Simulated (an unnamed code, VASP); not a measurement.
## Fe in VASP and in the unnamed code

```
CELL_PARAMETERS angstrom
2.45202 0.00000 0.00000
-0.81734 2.31179 0.00000
0.00000 0.00000 26.01030
ATOMIC_POSITIONS crystal
Fe 0.25000 0.25000 0.30792
Fe 0.75000 0.75000 0.38456
Fe 0.25000 0.25000 0.46179
Fe 0.75000 0.75000 0.53821
Fe 0.25000 0.25000 0.61544
Fe 0.75000 0.75000 0.69208
```

Alike in both runs: functional PBE; k mesh 17 × 17 × 1; occupations fermi-dirac, width 0.1 eV; collinear spin.

The unnamed code relaxed the structure, and its values are those at the end. VASP's run is a single point on that final structure, the one shown.

|  | VASP | unnamed code |
| --- | --- | --- |
| version | VASP 6.6.1 | unnamed code |
| potentials or method | VASP PAW PBE potentials, release 64 (Fe), cutoff 520 eV | all-electron LAPW, scalar-relativistic |

The unnamed code gave:

- rms of the force components (eV/Å): 0.002
- net moment per atom (μB): 2.31
- size of the moment on the site where the two differ most (μB): 2.29

Question: What did VASP give for the same quantities?

Answer: rms of the force components (eV/Å): 0.005; net moment per atom (μB): 2.34; size of the moment on the site where the two differ most (μB): 2.26.

Site moments also hang on the region over which each program counts them. The unnamed code ran all-electron here, and VASP with PAW potentials.

Run times:

|  | VASP | unnamed code |
| --- | --- | --- |
| wall time | not given | 8.0 min |
| run on | 1 core | 3 threads |
| processor | Intel Xeon Platinum 8259CL (Skylake/Cascade Lake) | Intel Xeon 6975P-C (Granite Rapids) |
| launch command | `mpirun -np 1 vasp_std > vasp.out` | `dft run input.yaml --threads 3 --pin off --max-ram 9216MiB --backend cpu --events-out ev --progress --plain --runs-dir out` |

Each run was timed once on a shared host, so it is rough. The unnamed code's time covers its whole relaxation, of 2 steps. The unnamed code was a development build. These times show the scale of the cost.
